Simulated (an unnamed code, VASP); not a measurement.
## Two plane-wave programs on BaTiO3

```
Ba Ti O
1.0
     3.95369    0.00000    0.00000
     0.00000    3.95369    0.00000
     0.00000    0.00000    3.95369
Ba Ti O
1 1 3
Cartesian
  1.9768 1.9768 1.9768
  0.0000 0.0000 0.0000
  1.9768 0.0000 0.0000
  0.0000 1.9768 0.0000
  0.0000 0.0000 1.9768
```

Alike in both runs: task single point; functional r2SCAN; k mesh 8 × 8 × 8; occupations gaussian, width 0.02 eV; no spin polarisation.

```csv
,VASP,unnamed code
version,VASP 6.6.1,unnamed code
potentials or method,"VASP PAW PBE potentials, release 64 (Ba_sv, Ti_sv, O)","scalar-relativistic, plane waves, PAW"
plane-wave cutoff (eV),520,500
valence electrons in the cell,40,40
```

```tsv
	VASP	unnamed code	unnamed code less VASP
gap on the k mesh at the Fermi level (eV)	2.22	2.25	+0.028
least direct gap on the mesh (eV)	2.34	2.32	-0.019
pressure (GPa)	8.1	5.9	-2.23
```

VASP's potentials were made for PBE, not for r2SCAN.

Neither program's run includes spin-orbit coupling.

How long it took:

|  | VASP | unnamed code |
| --- | --- | --- |
| wall time | not given | 4.6 s |
| run on | 1 core | 1 thread |
| processor | Intel Xeon Platinum 8488C (Sapphire Rapids) | Intel Xeon 6975P-C (Granite Rapids) |
| launch command | `mpirun -np 1 vasp_std > vasp.out` | `dft run input.yaml --threads 1 --pin off --max-ram 2560MiB --backend cpu --events-out ev --progress --plain --runs-dir out` |

Each run was timed once on a shared host, so it is rough. A time includes anything else that the run computed. The unnamed code was a development build. These times show the scale of the cost.
